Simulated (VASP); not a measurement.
Set up this calculation in VASP 6.6.1, as the native input.

```yaml
Task: single point
Functional: PBE
Potentials_or_basis: VASP PAW PBE potentials, release 64 (Ta_pv, F)
Cutoff: 520 eV
k_mesh: 2 × 2 × 2
Occupations: methfessel-paxton, width 0.1 eV
Spin: no spin polarisation
Dipole_correction: no
Further_INCAR_settings: LREAL = Auto; ALGO = Normal; EDIFF = 1e-06; NBANDS = 202
```

The structure of Ta32F (a cell with a defect) lies in POSCAR:

```
Ta32F
1.0
    0.0000000000      6.6414755500      6.6414755500
    6.6414755500      0.0000000000      6.6414755500
    6.6414755500      6.6414755500      0.0000000000
Ta F
32 1
Direct
    0.0015124100     -0.0006714800      0.0008971300
    0.1257999000      0.1241076900      0.1254968800
    0.2516601200      0.2448279600      0.2462462300
    0.4024337600      0.3474357600      0.3490047700
   -0.0041825400      0.0074241200      0.5020571500
    0.1273822500      0.1251557500      0.6238720900
    0.2504520500      0.2414052800      0.7589288300
    0.3736283200      0.3762089200      0.8751246600
   -0.0042344900      0.5006136600      0.0090103100
    0.1272214800      0.6226595300      0.1266627000
    0.2503175200      0.7574867100      0.2428926000
    0.3735464600      0.8737681500      0.3777652900
   -0.0076608500      0.4995496800      0.5008202100
    0.0984435900      0.6513258200      0.6530071700
    0.2492144100      0.7540796600      0.7555123100
    0.3750889400      0.8747934000      0.8761951700
    0.4994047800     -0.0005527800      0.0008019800
    0.6332943200      0.1166546800      0.1178722900
    0.7585120200      0.2447850400      0.2462003100
    0.8750877600      0.3747268600      0.3762226400
    0.5050965100     -0.0086316000      0.4996087900
    0.6246244100      0.1252455000      0.6239788200
    0.7503846400      0.2505006900      0.7497297400
    0.8760714800      0.3763390600      0.8751931300
    0.5050101600      0.4982234600     -0.0071396100
    0.6247116600      0.6225088600      0.1265710300
    0.7505361900      0.7483844500      0.2518722100
    0.8762015800      0.8736821700      0.3775964600
    0.5084316700      0.4993781900      0.5009775300
    0.6257179700      0.6241469800      0.6255014000
    0.7423604400      0.7540757100      0.7554506600
    0.8675225900      0.8823445400      0.8836794400
    0.2501318700      0.4998230400      0.5006278500
```

These files were run (other wordings do the same):

INCAR

```
SYSTEM = Ta32F
PREC     = Accurate       ! precision mode
ENCUT    = 520            ! plane-wave cutoff, eV
EDIFF    = 1E-6           ! SCF threshold, eV
ISMEAR   = 1              ! smearing method
SIGMA    = 0.1            ! smearing width, eV
LREAL    = Auto         
LASPH    = .True.         ! aspherical terms in the spheres
NELM     = 80             ! most SCF steps
ALGO     = Normal         ! electronic algorithm
ISIF     = 2              ! what is computed and relaxed
LWAVE    = .False.        ! write WAVECAR
LCHARG   = .True.         ! write CHGCAR
GGA      = PE             ! functional
LELF     = .True.         ! ELF
LVHAR    = .True.       
NBANDS   = 202            ! bands
LUSENCCL = .False.
```

KPOINTS

```
regular mesh
0
Gamma
  2 2 2
  0 0 0
```

Potentials or basis: VASP PAW PBE potentials, release 64 (Ta_pv, F).

Command:

```console
$ cat potpaw_PBE.64/Ta_pv/POTCAR potpaw_PBE.64/F/POTCAR > POTCAR
$ mpirun -np 1 vasp_std > vasp.out
```

Results of the run:

```
Pressure               : 3.7 GPa
Largest force          : 1.229 eV/Å
Band gap on the k mesh : zero (an odd number of electrons rules out a gap without spin polarisation)
```

Caveat: the k points lie up to 0.41 Å⁻¹ apart, too coarse for converged energies and pressures of a metal; spin-orbit coupling is left out, which moves the levels of the heavy elements.

Wall time 7.2 min on 1 × NVIDIA H100 80GB with 1 thread of AMD EPYC 7R13 Processor (Zen 3) (shared host), peak memory 2 GiB.
